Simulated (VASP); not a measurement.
Write the native input for VASP 6.6.1 that does the following.

```
Task                   : single point
Functional             : PBE
Dispersion             : D3(BJ)
Potentials or basis    : VASP PAW PBE potentials, release 64 (Cs_sv)
Cutoff                 : 500 eV
k mesh                 : 4 × 4 × 4
Occupations            : gaussian, width 0.1 eV
Spin                   : no spin polarisation
Dipole correction      : no
Further INCAR settings : ALGO = Normal; EDIFF = 1e-06; NBANDS = 10
```

The structure of Cs lies in POSCAR:

```
Cs
1.0
    3.0190110000     -4.3381320000      0.0000000000
    3.0190110000      4.3381320000      0.0000000000
   -2.5749360000      0.0000000000      4.4138870000
Cs
1
Direct
    0.0000000000      0.0000000000      0.5000000000
```

One way to write it, as run:

INCAR

```
PREC = Accurate
ENCUT = 500
EDIFF = 1E-6
ISMEAR = 0
SIGMA = 0.1
LREAL = F
LASPH = T
NELM = 120
ALGO = Normal
ISIF = 2
LWAVE = F
LCHARG = T
GGA = PE
IVDW = 12
LELF = T
LVHAR = T
NBANDS = 10
GGA_COMPAT = F
```

KPOINTS

```
Automatic mesh
0
Gamma
  4 4 4
```

Potentials or basis: VASP PAW PBE potentials, release 64 (Cs_sv).

Launch:

```sh
$ cat potpaw_PBE.64/Cs_sv/POTCAR > POTCAR
$ mpirun -np 1 vasp_std > vasp.out
```

It gave:

* Pressure: -0.1 GPa
* Band gap on the k mesh: zero (an odd number of electrons rules out a gap without spin polarisation)
* Dispersion energy per atom: -0.088 eV

Caveat: spin-orbit coupling is left out, which moves the levels of the heavy elements.

Wall time 19 s on 1 thread of AMD EPYC 7R13 Processor (Zen 3), on a shared host, peak memory 0.21 GiB.
